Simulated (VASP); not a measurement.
# PbF2 (Immm) in VASP: single point with r2SCAN

Aim: the single point of PbF2 with r2SCAN.

All numbers are computed with VASP 6.6.1; they aren't measurements. Logs are shortened: lines on timing, memory, paths and dates and some standing lists are left out, and cuts for length are marked.

## 1. The cell of the first run

The structure is orthorhombic, space group Immm (No. 71). The conventional cell has a = 4.184 Å, b = 4.216 Å, c = 5.940 Å, α = 90.00°, β = 90.00°, γ = 90.00°. Pb (site symmetry mmm) has 8 F at 2.57 to 2.58 Å within 3.4 Å. Within 3.4 Å of F (site symmetry mm2) lie 4 Pb at 2.57 to 2.58 Å and 6 F at 2.97 Å.

## 2. Single point, r2SCAN (strain +0.0075 x Voigt [0, 0, 0, 1, 0, 0])

The input, POSCAR:

```
PbF2
1.0
    0.0000000000      2.9809869375      2.9809869375
    2.9698500000      0.0111369375      2.9698500000
    2.9698500000      2.9698500000      0.0111369375
Pb F
1 2
Direct
    0.0000000000      0.0000000000      0.0000000000
    0.2500000000      0.2500000000      0.2500000000
    0.7500000000      0.7500000000      0.7500000000
```

The input, INCAR.step1:

```
ALGO     = Normal         # electronic algorithm
EDIFF    = 1E-4           # SCF threshold, eV
ENCUT    = 520            # plane-wave cutoff, eV
GGA      = PE             # functional
ISMEAR   = 0              # smearing method
LASPH    = T              # aspherical terms in the spheres
LCHARG   = F              # write CHGCAR
LREAL    = F              # projectors in reciprocal space
LWAVE    = T              # write WAVECAR
NBANDS   = 21             # bands
NELM     = 100            # most SCF steps
PREC     = Accurate       # precision mode
SIGMA    = 0.05           # smearing width, eV
```

The input, INCAR.step2:

```
ALGO     = Normal         # electronic algorithm
EDIFF    = 1E-6           # SCF threshold, eV
ENCUT    = 520            # plane-wave cutoff, eV
ISIF     = 2              # what is computed and relaxed
ISMEAR   = 0              # smearing method
ISTART   = 1            
LASPH    = T              # aspherical terms in the spheres
LCHARG   = T              # write CHGCAR
LELF     = T              # ELF
LMIXTAU  = T            
LREAL    = F              # projectors in reciprocal space
LVHAR    = T            
LWAVE    = F              # write WAVECAR
METAGGA  = R2SCAN         # meta-GGA
NBANDS   = 21             # bands
NELM     = 100            # most SCF steps
PREC     = Accurate       # precision mode
SIGMA    = 0.05           # smearing width, eV
```

The input, KPOINTS:

```
k-points
0
Gamma
  8 8 8
```

Potentials or basis: VASP PAW PBE potentials, release 64 (Pb_d, F).

The run is started by

```
$ cat potpaw_PBE.64/Pb_d/POTCAR potpaw_PBE.64/F/POTCAR > POTCAR
$ cp INCAR.step1 INCAR
$ mpirun -np 1 vasp_std > vasp.out
$ cp INCAR.step2 INCAR
$ mpirun -np 1 vasp_std > vasp.out
```

OUTCAR:

```text
EDIFF = 1E-6
   ENCUT = 520
   ISIF = 2
   ISMEAR = 0
   ISTART = 1
   LASPH = T
   LREAL = F
   METAGGA = R2SCAN
   NELM = 100
   PREC = Accurate

 ion  position               nearest neighbor table
   1  0.000  0.000  0.000-   3 2.57   3 2.57   2 2.57   2 2.57   3 2.58   3 2.58   2 2.58   2 2.58

   2  0.250  0.250  0.250-   1 2.57   1 2.57   1 2.58   1 2.58
   3  0.750  0.750  0.750-   1 2.57   1 2.57   1 2.58   1 2.58

  LATTYP: Found a body centered orthorhombic cell.
 ALAT       =     4.1842521402
 B/A-ratio  =     1.0075282309
 C/A-ratio  =     1.4195368255

  Lattice vectors:

 A1 = (  -2.9698500000,   2.9698500000,   0.0111369375)
 A2 = (  -2.9698500000,  -2.9698500000,  -0.0111369375)
 A3 = (   2.9698500000,   0.0111369375,   2.9698500000)

Analysis of symmetry for initial positions (statically):
=====================================================================
 Subroutine PRICEL returns:
 Original cell was already a primitive cell.

 Routine SETGRP: Setting up the symmetry group for a
 body centered orthorhombic supercell.

 Subroutine GETGRP returns: Found  8 space group operations
 (whereof  8 operations were pure point group operations)
 out of a pool of  8 trial point group operations.

The static configuration has the point symmetry D_2h.

Analysis of symmetry for dynamics (positions and initial velocities):
=====================================================================
 Subroutine PRICEL returns:
 Original cell was already a primitive cell.

 Routine SETGRP: Setting up the symmetry group for a
 body centered orthorhombic supercell.

 Subroutine GETGRP returns: Found  8 space group operations
 (whereof  8 operations were pure point group operations)
 out of a pool of  8 trial point group operations.

The dynamic configuration has the point symmetry D_2h.

 Subroutine INISYM returns: Found  8 space group operations
 (whereof  8 operations are pure point group operations),
 and found     1 'primitive' translations

----------------------------------------------------------------------------------------

                                     Primitive cell

  volume of cell :      52.3875

  direct lattice vectors                    reciprocal lattice vectors
     0.000000000  2.980986937  2.980986937    -0.168358671  0.167729685  0.167729685
     2.969850000  0.011136937  2.969850000     0.168358671 -0.168992393  0.168992393
     2.969850000  2.969850000  0.011136937     0.168358671  0.168992393 -0.168992393

  length of vectors
     4.215752156  4.200016914  4.200016914     0.290879935  0.292337989  0.292337989

  position of ions in fractional coordinates (direct lattice)
     0.000000000  0.000000000  0.000000000
     0.250000000  0.250000000  0.250000000
     0.750000000  0.750000000  0.750000000

  ion indices of the primitive-cell ions
   primitive index   ion index
                 1           1
                 2           2
                 3           3

----------------------------------------------------------------------------------------

 KPOINTS: k-points

Automatic generation of k-mesh.
 Grid dimensions read from file:
 generate k-points for:    8    8    8

 Generating k-lattice:

  Cartesian coordinates                     Fractional coordinates (reciprocal lattice)
    -0.021044834  0.020966211  0.020966211     0.125000000 -0.000000000 -0.000000000
     0.021044834 -0.021124049  0.021124049     0.000000000  0.125000000  0.000000000
     0.021044834  0.021124049 -0.021124049     0.000000000  0.000000000  0.125000000

  Length of vectors
     0.036359992  0.036542249  0.036542249

  Shift w.r.t. Gamma in fractional coordinates (k-lattice)
     0.000000000  0.000000000  0.000000000

 Subroutine IBZKPT returns following result:
 ===========================================

 Found     95 irreducible k-points:

 Following reciprocal coordinates:
            Coordinates               Weight
  0.000000  0.000000  0.000000      1.000000
  0.125000  0.000000  0.000000      4.000000
  0.250000  0.000000  0.000000      4.000000
  0.375000  0.000000 -0.000000      4.000000
  0.500000  0.000000  0.000000      2.000000
  0.000000  0.125000 -0.000000      4.000000
[... 16 lines left out ...]
  0.125000  0.375000 -0.000000      8.000000
  0.250000  0.375000 -0.000000      8.000000
 [... further k-points ...]
   k-points           NKPTS =     95   k-points in BZ     NKDIM =     95   number of bands    NBANDS=     21
   number of dos      NEDOS =    301   number of ions     NIONS =      3
   total plane-waves  NPLWV =  32768
   dimension x,y,z NGX =    32 NGY =   32 NGZ =   32
   dimension x,y,z NGXF=    64 NGYF=   64 NGZF=   64
   ions per type =               1   2
   NGX,Y,Z   is equivalent  to a cutoff of  12.62, 12.67, 12.67 a.u.
   NGXF,Y,Z  is equivalent  to a cutoff of  25.24, 25.33, 25.33 a.u.
 SYSTEM =  unknown system
   PREC   = accura    normal or accurate (medium, high low for compatibility)
   ISTART =      1    job   : 0-new  1-cont  2-samecut
   ICHARG =      0    charge: 1-file 2-atom 10-const
   ISPIN  =      1    spin polarized calculation?
   LNONCOLLINEAR =      F non collinear calculations
   LSORBIT =      F    spin-orbit coupling
   LASPH  =      T    aspherical Exc in radial PAW
   ENCUT  =  520.0 eV  38.22 Ry    6.18 a.u.   7.84  7.81  7.81*2*pi/ulx,y,z
   NELM   =    100;   NELMIN=  2; NELMDL=  0     # of ELM steps
   EDIFF  = 0.1E-05   stopping-criterion for ELM
   LREAL  =      F    real-space projection
   EDIFFG = 0.1E-04   stopping-criterion for IOM
   NSW    =      0    number of steps for IOM
   IBRION =     -1    ionic relax: 0-MD 1-quasi-New 2-CG
   NFREE  =      0    steps in history (QN), initial steepest desc. (CG)
   ISIF   =      2    stress and relaxation
   ISYM   =      2    0-nonsym 1-usesym 2-fastsym
   POTIM  = 0.5000    time-step for ionic-motion
   TEBEG  =    0.0;   TEEND  =   0.0 temperature during run
   PSTRESS=    0.0 pullay stress
   NELECT =      28.0000    total number of electrons
   NUPDOWN=      -1.0000    fix difference up-down
   EMIN   =  10.00;   EMAX   =-10.00  energy-range for DOS
   EFERMI =   0.00;   METHOD = LEGACY
   ISMEAR =     0;   SIGMA  =   0.05  broadening in eV -4-tet -1-fermi 0-gaus
   EFERMI_NEDOS =   21; number of points for ismear=-14 and -15
   IALGO  =     38    algorithm
   IMIX   =      4    mixing-type and parameters
     AMIX     =   0.40;   BMIX     =  1.00
     AMIX_MAG =   1.60;   BMIX_MAG =  1.00
  volume/ion in A,a.u.               =      17.46       117.84
  Fermi-wavevector in a.u.,A,eV,Ry     =   1.328572  2.510637 24.015685  1.765103
  Thomas-Fermi vector in A             =   2.457799
   LORBIT       =      0    0 simple, 1 ext, 2 COOP (PROOUT), +10 PAW based schemes
   METAGGA = R2SCAN    functional components
   LHFCALC =     F    Hartree Fock is set to
   AEXX    =    0.0000 exact exchange contribution
   IVDW    =     0    specifies the selected vdW correction
   LEPSILON=     F    determine dielectric tensor
   LRPA    =     F    only Hartree local field effects (RPA)
 non-spin polarized calculation
 Gauss-broadening in eV      SIGMA  =   0.05
  energy-cutoff  :      520.00
  volume of cell :       52.39
 maximum number of plane-waves:      1424
   NGX = 15   NGY = 15   NGZ = 15

 number of electron      28.0000010 magnetization

 Free energy of the ion-electron system (eV)
  ---------------------------------------------------
  ext. energy  EPLUGINS =         0.00000000
  ---------------------------------------------------
  free energy    TOTEN  =       -70.16107852 eV

  energy without entropy =      -70.16107852  energy(sigma->0) =      -70.16107852

 E-fermi :   1.6949     XC(G=0):  -9.9762

 val. band max:        1.4305306156   @ k =   0.5000  -0.2500   0.2500
 cond. band min:       6.3643640718   @ k =   0.5000   0.5000  -0.0000
 fundamental gap:      4.9338334562
 Fermi energy:         1.6948992268

 k-point     1 :       0.0000    0.0000    0.0000
  band No.  band energies     occupation
      1     -20.9021      2.00000
      2     -20.3227      2.00000
      3     -13.4276      2.00000
      4     -13.4267      2.00000
      5     -13.4258      2.00000
      6     -13.3794      2.00000
[... 13 lines left out ...]
     20      17.3340      0.00000
     21      19.7796      0.00000

 k-point     2 :       0.1250    0.0000    0.0000
  band No.  band energies     occupation
      1     -20.8743      2.00000
      2     -20.3480      2.00000
      3     -13.4212      2.00000
      4     -13.4199      2.00000
      5     -13.3979      2.00000
      6     -13.3794      2.00000
[... 13 lines left out ...]
     20      16.8776      0.00000
     21      18.9536      0.00000

 k-point     3 :       0.2500    0.0000    0.0000
  band No.  band energies     occupation
      1     -20.8011      2.00000
      2     -20.4129      2.00000
      3     -13.4131      2.00000
      4     -13.4121      2.00000
      5     -13.3732      2.00000
      6     -13.3721      2.00000
[... 13 lines left out ...]
     20      16.2667      0.00000
     21      17.6908      0.00000
[... 457 lines left out ...]
 k-point    23 :       0.1250    0.3750   -0.0000
  band No.  band energies     occupation
      1     -20.7238      2.00000
      2     -20.4801      2.00000
      3     -13.4052      2.00000
      4     -13.4033      2.00000
      5     -13.3652      2.00000
      6     -13.3544      2.00000
[... 13 lines left out ...]
     20      16.7657      0.00000
     21      17.6968      0.00000

 k-point    24 :       0.2500    0.3750   -0.0000
  band No.  band energies     occupation
      1     -20.7145      2.00000
      2     -20.4841      2.00000
      3     -13.4022      2.00000
      4     -13.3805      2.00000
      5     -13.3624      2.00000
      6     -13.3546      2.00000
[... 13 lines left out ...]
     20      17.6639      0.00000
     21      18.6873      0.00000

 [... further k-points ...]

------------------------ aborting loop because EDIFF is reached ----------------------------------------

  FORCE on cell =-STRESS in cart. coord.  units (eV):
  Direction    XX          YY          ZZ          XY          YZ          ZX
  --------------------------------------------------------------------------------------
  -------------------------------------------------------------------------------------
  Total       -0.2557058     -0.2560182     -0.2560182      0.0000000     -0.0812524      0.0000000
  in kB       -7.8203072     -7.8298587     -7.8298587      0.0000000     -2.4849610      0.0000000
  external PRESSURE =      -7.8266748 kB  Pullay stress =       0.0000000 kB

 VOLUME and BASIS-vectors are now :
 -----------------------------------------------------------------------------
  energy-cutoff  :      520.00
  volume of cell :       52.39
      direct lattice vectors                 reciprocal lattice vectors
     0.000000000  2.980986937  2.980986937    -0.168358671  0.167729685  0.167729685
     2.969850000  0.011136937  2.969850000     0.168358671 -0.168992393  0.168992393
     2.969850000  2.969850000  0.011136937     0.168358671  0.168992393 -0.168992393

 POSITION                                       TOTAL-FORCE (eV/Angst)
 -----------------------------------------------------------------------------------
      0.00000      0.00000      0.00000        -0.000000     -0.000000     -0.000000
      1.48493      1.49049      1.49049        -0.019917     -0.000000     -0.000000
      4.45477      4.47148      4.47148         0.019917      0.000000      0.000000
 -----------------------------------------------------------------------------------
    total drift:                                0.000000     -0.000000      0.000000

  FREE ENERGIE OF THE ION-ELECTRON SYSTEM (eV)
  ---------------------------------------------------
  free  energy   TOTEN  =       -70.1610785173 eV

  energy  without entropy=      -70.1610785173  energy(sigma->0) =      -70.16107852
```

It took 3.2 min on 1 thread of Intel Xeon 8481C, shared host; peak memory 0.25 GiB.

What came out:

* Free energy: -70.1611 eV
* Pressure: -0.8 GPa
* Largest force: 0.020 eV/Å
* Band gap on the k mesh: 4.93 eV (least direct gap 5.08 eV)

Forces on the atoms (eV/Å):
```
Pb   0.000  0.000  0.000
F   -0.020  0.000  0.000
F    0.020  0.000  0.000
```

Caveat: the cell differs from its parent crystal (strain +0.0075 x Voigt [0, 0, 0, 1, 0, 0]); the PAW data sets were made with another functional, which shifts forces and pressure a little; spin-orbit coupling is left out, which moves the levels of the heavy elements. A k mesh can miss the band edges.
